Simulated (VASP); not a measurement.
# Fe8CO13 in VASP: single point with PBE+U

Aim: the single point of Fe8CO13 with PBE+U.

Program: VASP 6.6.1. These are calculated values, not measurements. Logs are shortened: lines on timing, memory, paths and dates and some standing lists are left out, and cuts for length are marked.

**1. The cell of the first run**

The cell holds a slab with vacuum, 22 atoms: a = 5.038 Å, b = 5.038 Å, c = 25.576 Å, α = 90.00°, β = 90.00°, γ = 120.00°.

**2. Single point, PBE+U, collinear spin, antiferromagnetic start**

Contents of INCAR:

```
SYSTEM = Fe8CO13
  ALGO = Normal
  DIPOL = 0.5 0.5 0.525
  EDIFF = 1E-6
  ENCUT = 520
  GGA = PE
  IDIPOL = 3
  ISIF = 2
  ISMEAR = 0
  ISPIN = 2
  LASPH = .True.
  LCHARG = .False.
  LDAU = .True.
  LDAUJ = 0 0 0
  LDAUL = 2 -1 -1
  LDAUPRINT = 1
  LDAUTYPE = 2
  LDAUU = 2 0 0
  LDIPOL = .True.
  LMAXMIX = 4
  LORBIT = 11
  LREAL = Auto
  LWAVE = .False.
  MAGMOM = 4.2 -4.2 -4.2 4.2 4.2 -4.2 -4.2 4.2 0 0 0 0 0 0 0 0 0 0 0 0 0 0
  NBANDS = 94
  NELM = 150
  PREC = Accurate
  SIGMA = 0.02
```

Contents of KPOINTS:

```
k-points
0
Gamma
  4 4 1
  0 0 0
```

Contents of POSCAR:

```
Fe8CO13
1.0
    5.0380000000      0.0000000000      0.0000000000
   -2.5190000000      4.3630359843      0.0000000000
    0.0000000000      0.0000000000     25.5762834667
Fe O C
8 13 1
Direct
    0.6666666667      0.3333333333      0.3323391380
    0.3333333333      0.6666666667      0.3984270615
    0.0000000000      0.0000000000      0.4220837381
    0.6666666667      0.3333333333      0.4891298358
    0.3333333333      0.6666666667      0.5137961922
    0.0000000000      0.0000000000      0.5855725943
    0.6666666667      0.3333333333      0.6021331722
    0.3333333333      0.6666666667      0.6577914797
    0.3059000000      0.0000000000      0.3653830998
    0.6941000000      0.6941000000      0.3653830998
    0.0000000000      0.3059000000      0.3653830998
    0.6416029765      0.9740413098      0.4560661500
    0.3324383333      0.3583970235      0.4560661500
    0.0259586902      0.6675616667      0.4560661500
    0.9762842369      0.3302188510      0.5474236019
    0.6697811490      0.6460653859      0.5474236019
    0.3539346141      0.0237157631      0.5474236019
   -0.0057096056      0.6788484192      0.6376308540
    0.3211515808      0.3154419752      0.6376308540
    0.6845580248      0.0057096056      0.6376308540
    0.3333333333      0.6666666667      0.7841298281
    0.3333333333      0.6666666667      0.7396259568
```

Potentials or basis: VASP PAW PBE potentials, release 64 (Fe, O, C).

Launch:

```bash
$ cat potpaw_PBE.64/Fe/POTCAR potpaw_PBE.64/O/POTCAR potpaw_PBE.64/C/POTCAR > POTCAR
$ mpirun -np 1 vasp_std > vasp.out
```

OUTCAR:

```text
SYSTEM = Fe8CO13
   EDIFF = 1E-6
   ENCUT = 520
   GGA = PE
   ISIF = 2
   ISMEAR = 0
   ISPIN = 2
   LASPH = .True.
   LORBIT = 11
   LREAL = Auto
   NELM = 150
   PREC = Accurate

 ion  position               nearest neighbor table
   1  0.667  0.333  0.332-  11 1.95   9 1.95  10 1.95
   2  0.333  0.667  0.398-   9 1.95  11 1.95  10 1.95  14 2.14  12 2.14  13 2.14   5 2.95   3 2.97
                             3 2.97   3 2.97
   3  0.000  0.000  0.422-  12 1.95  14 1.95  13 1.95   9 2.12  11 2.12  10 2.12   2 2.97   2 2.97
                             2 2.97
   4  0.667  0.333  0.489-  12 1.94  14 1.94  13 1.94  15 2.16  17 2.16  16 2.16   7 2.89   5 2.98
                             5 2.98   5 2.98
   5  0.333  0.667  0.514-  17 1.95  15 1.95  16 1.95  14 2.14  12 2.14  13 2.14   2 2.95   4 2.98
                             4 2.98   4 2.98
   6  0.000  0.000  0.586-  17 1.98  15 1.98  16 1.98  20 2.08  19 2.08  18 2.08   7 2.94   7 2.94
                             7 2.94
   7  0.667  0.333  0.602-  20 1.92  18 1.92  19 1.92  15 2.10  17 2.10  16 2.10   4 2.89   6 2.94
                             6 2.94   6 2.94
   8  0.333  0.667  0.658-  18 1.81  20 1.81  19 1.81  22 2.09
   9  0.306  0.000  0.365-   2 1.95   1 1.95   3 2.12
  10  0.694  0.694  0.365-   2 1.95   1 1.95   3 2.12
  11  0.000  0.306  0.365-   2 1.95   1 1.95   3 2.12
  12  0.642  0.974  0.456-   4 1.94   3 1.95   2 2.14   5 2.14
  13  0.332  0.358  0.456-   4 1.94   3 1.95   2 2.14   5 2.14
  14  0.026  0.668  0.456-   4 1.94   3 1.95   2 2.14   5 2.14
  15  0.976  0.330  0.547-   5 1.95   6 1.98   7 2.10   4 2.16
  16  0.670  0.646  0.547-   5 1.95   6 1.98   7 2.10   4 2.16
  17  0.354  0.024  0.547-   5 1.95   6 1.98   7 2.10   4 2.16
  18  0.994  0.679  0.638-   8 1.81   7 1.92   6 2.08
  19  0.321  0.315  0.638-   8 1.81   7 1.92   6 2.08
  20  0.685  0.006  0.638-   8 1.81   7 1.92   6 2.08
  21  0.333  0.667  0.784-  22 1.14
  22  0.333  0.667  0.740-  21 1.14   8 2.09

  LATTYP: Found a hexagonal cell.
 ALAT       =     5.0380000000
 C/A-ratio  =     5.0766739712

  Lattice vectors:

 A1 = (   5.0380000000,   0.0000000000,   0.0000000000)
 A2 = (  -2.5190000000,   4.3630359843,   0.0000000000)
 A3 = (   0.0000000000,   0.0000000000,  25.5762834667)

Analysis of symmetry for initial positions (statically):
=====================================================================
 Subroutine PRICEL returns:
 Original cell was already a primitive cell.

 Routine SETGRP: Setting up the symmetry group for a
 hexagonal supercell.

 Subroutine GETGRP returns: Found  3 space group operations
 (whereof  3 operations were pure point group operations)
 out of a pool of 24 trial point group operations.

The static configuration has the point symmetry C_3 .

Analysis of symmetry for dynamics (positions and initial velocities):
=====================================================================
 Subroutine PRICEL returns:
 Original cell was already a primitive cell.

 Routine SETGRP: Setting up the symmetry group for a
 hexagonal supercell.

 Subroutine GETGRP returns: Found  3 space group operations
 (whereof  3 operations were pure point group operations)
 out of a pool of 24 trial point group operations.

The dynamic configuration has the point symmetry C_3 .

Analysis of structural, dynamic, and magnetic symmetry:
=====================================================================
 Subroutine PRICEL returns:
 Original cell was already a primitive cell.

 Routine SETGRP: Setting up the symmetry group for a
 hexagonal supercell.

 Subroutine GETGRP returns: Found  3 space group operations
 (whereof  3 operations were pure point group operations)
 out of a pool of 24 trial point group operations.

The overall configuration has the point symmetry C_3 .

 Subroutine INISYM returns: Found  3 space group operations
[... 143 lines left out ...]
   U (eV)           for each species LDAUU =   2.0  0.0  0.0
   J (eV)           for each species LDAUJ =   0.0  0.0  0.0
   GGA     = PE    functional components
   LHFCALC =     F    Hartree Fock is set to
   AEXX    =    0.0000 exact exchange contribution
   IVDW    =     0    specifies the selected vdW correction
   LEPSILON=     F    determine dielectric tensor
   LRPA    =     F    only Hartree local field effects (RPA)
 spin polarized calculation
 Gauss-broadening in eV      SIGMA  =   0.02
  energy-cutoff  :      520.00
  volume of cell :      562.19
 maximum number of plane-waves:     15203
 NGX is ok and might be reduce to    40
   NGX = 19   NGY = 19   NGZ = 95

 dipolmoment           0.000000      0.000000     -0.012020 electrons x Angstroem

atom =   1  type =  1  l = 2

 onsite density matrix

spin component  1
[... 248 lines left out ...]
  o =  0.2088  v =  0.0000  0.0000  0.0000  0.0000  0.0000 -0.0398  0.0001 -0.0000 -0.8552  0.5168      0.0000  0.0000  0.0000  0.0000  0.0000  0.0000  0.0000  0.0000  0.0000  0.0000
  o =  0.2088  v =  0.0000  0.0000  0.0000  0.0000  0.0000 -0.5168 -0.8552  0.0000 -0.0001 -0.0398      0.0000  0.0000  0.0000  0.0000  0.0000  0.0000  0.0000  0.0000  0.0000  0.0000
  o =  0.2137  v =  0.0000  0.0000  0.0000  0.0000  0.0000  0.0000 -0.0000 -1.0000  0.0000 -0.0000      0.0000  0.0000  0.0000  0.0000  0.0000  0.0000  0.0000  0.0000  0.0000  0.0000
  o =  0.3282  v =  0.0000  0.0000  0.0000  0.0000  0.0000  0.0654  0.0002 -0.0000 -0.5184 -0.8527      0.0000  0.0000  0.0000  0.0000  0.0000  0.0000  0.0000  0.0000  0.0000  0.0000
  o =  0.3282  v =  0.0000  0.0000  0.0000  0.0000  0.0000 -0.8527  0.5184 -0.0000  0.0002 -0.0654      0.0000  0.0000  0.0000  0.0000  0.0000  0.0000  0.0000  0.0000  0.0000  0.0000
  o =  0.9378  v = -0.0114  0.0000 -0.0000  0.9915  0.1297  0.0000  0.0000  0.0000  0.0000  0.0000      0.0000  0.0000  0.0000  0.0000  0.0000  0.0000  0.0000  0.0000  0.0000  0.0000
  o =  0.9378  v =  0.1297 -0.9915 -0.0000  0.0000  0.0114  0.0000  0.0000  0.0000  0.0000  0.0000      0.0000  0.0000  0.0000  0.0000  0.0000  0.0000  0.0000  0.0000  0.0000  0.0000
  o =  0.9796  v = -0.0882 -0.0002 -0.0000 -0.1302  0.9876  0.0000  0.0000  0.0000  0.0000  0.0000      0.0000  0.0000  0.0000  0.0000  0.0000  0.0000  0.0000  0.0000  0.0000  0.0000
  o =  0.9796  v =  0.9876  0.1302 -0.0000 -0.0002  0.0882  0.0000  0.0000  0.0000  0.0000  0.0000      0.0000  0.0000  0.0000  0.0000  0.0000  0.0000  0.0000  0.0000  0.0000  0.0000
  o =  0.9884  v = -0.0000  0.0000  1.0000 -0.0000  0.0000  0.0000  0.0000  0.0000  0.0000  0.0000      0.0000  0.0000  0.0000  0.0000  0.0000  0.0000  0.0000  0.0000  0.0000  0.0000

 number of electron     145.9999980 magnetization      -0.0004213

 dipolmoment           0.000000      0.000000      0.102597 electrons x Angstroem

 Free energy of the ion-electron system (eV)
  ---------------------------------------------------
  ext. energy  EPLUGINS =         0.00000000
  ---------------------------------------------------
  free energy    TOTEN  =      -154.71328155 eV

  energy without entropy =     -154.71328155  energy(sigma->0) =     -154.71328155

 E-fermi :  -0.5882     XC(G=0):  -5.2946

 val. band max:       -0.7281817828   @ k =   0.2500   0.2500   0.0000
 cond. band min:      -0.2130850448   @ k =   0.0000   0.0000   0.0000
 fundamental gap:      0.5150967380
 Fermi energy:        -0.5882457345

 spin component 1

 k-point     1 :       0.0000    0.0000    0.0000
  band No.  band energies     occupation
      1     -26.4530      1.00000
      2     -19.4959      1.00000
      3     -19.1272      1.00000
      4     -18.5671      1.00000
      5     -18.2337      1.00000
      6     -18.2337      1.00000
[... 341 lines left out ...]
     84       1.1251      0.00000
     85       1.1881      0.00000
 Fermi energy:        -0.5882457345

 spin component 2

 k-point     1 :       0.0000    0.0000    0.0000
  band No.  band energies     occupation
      1     -26.4275      1.00000
      2     -19.4733      1.00000
      3     -19.0967      1.00000
      4     -18.5077      1.00000
      5     -18.1872      1.00000
      6     -18.1542      1.00000
[... 341 lines left out ...]
     84       1.0727      0.00000
     85       1.1687      0.00000
 [bands above 85 left out]

------------------------ aborting loop because EDIFF is reached ----------------------------------------

 vacuum level on the upper side and lower side of the slab       (xc-potential included)         0.426        -0.412

  FORCE on cell =-STRESS in cart. coord.  units (eV):
  Direction    XX          YY          ZZ          XY          YZ          ZX
  --------------------------------------------------------------------------------------
  -------------------------------------------------------------------------------------
  Total       -1.0136703     -1.0136703     -5.0507953      0.0000027     -0.0000000      0.0000000
  in kB       -2.8888361     -2.8888361    -14.3941478      0.0000077     -0.0000000      0.0000000
  external PRESSURE =      -6.7239400 kB  Pullay stress =       0.0000000 kB

 VOLUME and BASIS-vectors are now :
 -----------------------------------------------------------------------------
  energy-cutoff  :      520.00
  volume of cell :      562.19
      direct lattice vectors                 reciprocal lattice vectors
     5.038000000  0.000000000  0.000000000     0.198491465  0.114599101  0.000000000
    -2.519000000  4.363035984  0.000000000     0.000000000  0.229198201  0.000000000
     0.000000000  0.000000000 25.576283467     0.000000000  0.000000000  0.039098722

 POSITION                                       TOTAL-FORCE (eV/Angst)
 -----------------------------------------------------------------------------------
      2.51900      1.45435      8.50000        -0.000000      0.000000      4.079406
     -0.00000      2.90869     10.19028        -0.000000      0.000000     -0.172779
      0.00000      0.00000     10.79533        -0.000000      0.000000     -0.812754
      2.51900      1.45435     12.51012        -0.000000      0.000000      0.069109
     -0.00000      2.90869     13.14100        -0.000000      0.000000     -0.069979
      0.00000      0.00000     14.97677        -0.000000      0.000000      0.025138
[... 14 lines left out ...]
     -0.00000      2.90869     20.05513        -0.000000      0.000000      0.899686
     -0.00000      2.90869     18.91688        -0.000000      0.000000     -0.904138
 -----------------------------------------------------------------------------------
    total drift:                               -0.000003     -0.000007     -0.000602

  FREE ENERGIE OF THE ION-ELECTRON SYSTEM (eV)
  ---------------------------------------------------
  free  energy   TOTEN  =      -154.7132815472 eV

  energy  without entropy=     -154.7132815472  energy(sigma->0) =     -154.71328155

 vacuum level on the upper side and lower side of the slab         3.234         2.393

 total charge

# of ion       s       p       d       tot
------------------------------------------
    1        0.350   0.363   5.958   6.671
    2        0.375   0.528   5.868   6.772
    3        0.367   0.523   5.861   6.752
    4        0.366   0.514   5.878   6.758
    5        0.367   0.519   5.879   6.765
    6        0.361   0.514   5.855   6.731
[... 14 lines left out ...]
   21        1.625   3.540   0.000   5.165
   22        1.012   1.511   0.000   2.522
--------------------------------------------------
tot         24.487  50.279  47.295 122.061

 magnetization (x)

# of ion       s       p       d       tot
------------------------------------------
    1        0.017   0.051   3.656   3.724
    2       -0.012  -0.018  -3.903  -3.933
    3       -0.010  -0.015  -3.919  -3.944
    4        0.010   0.015   3.913   3.938
    5        0.010   0.013   3.913   3.936
    6       -0.009  -0.006  -3.924  -3.940
[... 14 lines left out ...]
   21        0.001   0.007   0.000   0.009
   22        0.012   0.008   0.000   0.020
--------------------------------------------------
tot         -0.007   0.404  -0.614  -0.218
```

It took 49 min on 1 thread of Intel Xeon Platinum 8488C (Sapphire Rapids), shared host; peak memory 1 GiB.

Results:

```yaml
Free_energy: -154.7133 eV
Largest_force: 4.079 eV/Å
Band_gap_on_the_k_mesh: 0.52 eV (least direct gap 0.69 eV)
Net_moment: 0.00 μB per cell
Site_moments: Fe +3.72, -3.93, -3.94, +3.94, -3.91, +3.61 (each value once); O +0.04, +0.00, +0.01, +0.05 (each value once); C +0.02 μB
Valence_electrons_inside_the_program's_atomic_spheres: Fe 6.67, 6.77, 6.75, 6.76, 6.73, 6.87, 7.16 (each value once); O 4.95, 5.01, 5.00, 5.17 (each value once); C 2.52
```

Forces in eV/Å, atoms in the order of the input:
```
Fe   0.000  0.000  4.079
Fe   0.000  0.000 -0.173
Fe   0.000  0.000 -0.813
Fe   0.000  0.000  0.069
Fe   0.000  0.000 -0.070
Fe   0.000  0.000  0.025
Fe   0.000  0.000 -0.088
Fe   0.000  0.000 -0.051
O    1.386  0.795 -0.988
O   -0.005 -1.598 -0.988
O   -1.381  0.803 -0.988
O   -0.001  0.004  0.000
O    0.004 -0.002  0.000
O   -0.003 -0.003  0.000
O   -0.004  0.005  0.011
O   -0.002 -0.006  0.011
O    0.006  0.001  0.011
O   -0.003 -0.014 -0.014
O    0.014  0.004 -0.014
O   -0.011  0.010 -0.014
O    0.000  0.000  0.900
C    0.000  0.000 -0.904
```

Eigenvalues of the final occupation matrices:
```csv
site,spin,trace,eigenvalues
site 1 d,1,4.82,0.95 0.96 0.96 0.97 0.97
site 1 d,2,1.16,0.13 0.20 0.20 0.32 0.32
site 2 d,1,0.99,0.12 0.13 0.13 0.31 0.31
site 2 d,2,4.90,0.96 0.96 0.97 1.00 1.00
site 3 d,1,0.98,0.13 0.13 0.13 0.30 0.30
site 3 d,2,4.90,0.97 0.97 0.97 1.00 1.00
site 4 d,1,4.91,0.97 0.97 0.97 1.00 1.00
site 4 d,2,0.99,0.13 0.13 0.13 0.30 0.30
site 5 d,1,4.91,0.97 0.97 0.97 1.00 1.00
site 5 d,2,0.99,0.13 0.13 0.13 0.30 0.30
site 6 d,1,0.98,0.11 0.12 0.12 0.31 0.31
site 6 d,2,4.90,0.97 0.97 0.97 1.00 1.00
```

Caveat: semilocal functionals underestimate gaps, and a narrow one can read as zero. The state reached can hang on the start; a lower one may exist.
